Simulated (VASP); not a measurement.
A run of VASP 6.6.1 is set up as follows.

File INCAR:

```
  PREC = Accurate
  ENCUT = 750
  EDIFF = 1E-7
  ISMEAR = -1
  SIGMA = 0.05
  LREAL = F
  LASPH = T
  NELM = 120
  ALGO = Normal
  ISIF = 8
  LWAVE = F
  LCHARG = F
  GGA = CA
  IBRION = 2
  NSW = 80
  EDIFFG = -0.03
  GGA_COMPAT = F
  NELMIN = 4
```

KPOINTS

```
Automatic mesh
0
Gamma
  5 5 5
```

Contents of POSCAR:

```
Li3Os5
1.0
    0.0000000000      4.0450000000      4.0450000000
    4.0450000000      0.0000000000      4.0450000000
    4.0450000000      4.0450000000      0.0000000000
Os Li
5 3
Direct
    0.0000000000      0.0000000000      0.0000000000
    0.0000000000      0.0000000000      0.5000000000
    0.0000000000      0.5000000000      0.0000000000
    0.5000000000      0.0000000000      0.0000000000
    0.5000000000      0.0000000000      0.5000000000
    0.0000000000      0.5000000000      0.5000000000
    0.5000000000      0.5000000000      0.0000000000
    0.5000000000      0.5000000000      0.5000000000
```

Potentials or basis: VASP PAW LDA potentials, release 64 (Os, Li_sv).

Command:

```bash
$ cat potpaw_LDA.64/Os/POTCAR potpaw_LDA.64/Li_sv/POTCAR > POTCAR
$ mpirun -np 1 vasp_std > vasp.out
```

Task: Estimate the band gap on the k mesh.

Result: Zero (an odd number of electrons rules out a gap without spin polarisation).

Task: What does it give for the relaxed cell?

Result: a = 5.273 Å, b = 5.273 Å, c = 5.273 Å, α = 60.00°, β = 60.00°, γ = 60.00°.

Stress tensor (GPa, compression positive):
```
 0.03 -0.48  0.48
-0.48  0.03 -0.48
 0.48 -0.48  0.03
```

Caveat: spin-orbit coupling is left out, which moves the levels of the heavy elements.

Run time: the LDA cell relaxation behind this (8 atoms in its input) needed 34 min of wall time on one MPI rank of AMD EPYC 7R43 (Zen 3). The host was shared with other jobs.
